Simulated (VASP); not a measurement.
A run of VASP 6.6.1:

INCAR

```
ALGO = Normal
DIPOL = 0.5 0.5 0.326
EDIFF = 1E-6
ENCUT = 520
GGA = PE
IDIPOL = 3
ISIF = 2
ISMEAR = 0
ISPIN = 2
IVDW = 12
LASPH = T
LCHARG = F
LDIPOL = T
LORBIT = 11
LREAL = F
LWAVE = F
MAGMOM = 0 0 0 0 2
NBANDS = 23
NELM = 150
PREC = Accurate
SIGMA = 0.05
```

File KPOINTS:

```
k-points
0
Gamma
  7 7 1
```

File POSCAR:

```
Si4O
1.0
    3.8333442603      0.0000000000      0.0000000000
    0.0000000000      3.8333442603      0.0000000000
    0.0000000000      0.0000000000     21.2034818054
Si O
4 1
Direct
    0.0000000000      0.5000000000      0.1886482624
    0.0000000000      0.0000000000      0.2525666261
    0.5000000000      0.0000000000      0.3191936744
    0.5000000000      0.5000000000      0.3821769405
    0.5000000000      0.7500000000      0.4859334849
```

Potentials or basis: VASP PAW PBE potentials, release 64 (Si, O).

Run with:

```sh
$ cat potpaw_PBE.64/Si/POTCAR potpaw_PBE.64/O/POTCAR > POTCAR
$ mpirun -np 1 vasp_std > vasp.out
```

Hardware: 1 thread of Intel(R) Xeon(R) 6975P-C (Granite Rapids), on a shared host.

Estimate the wall time of this run.

Run time: 13 min on 1 thread of Intel(R) Xeon(R) 6975P-C (Granite Rapids), on a shared host, peak memory 0.57 GiB. Counts: scf iterations 34, k points 16.
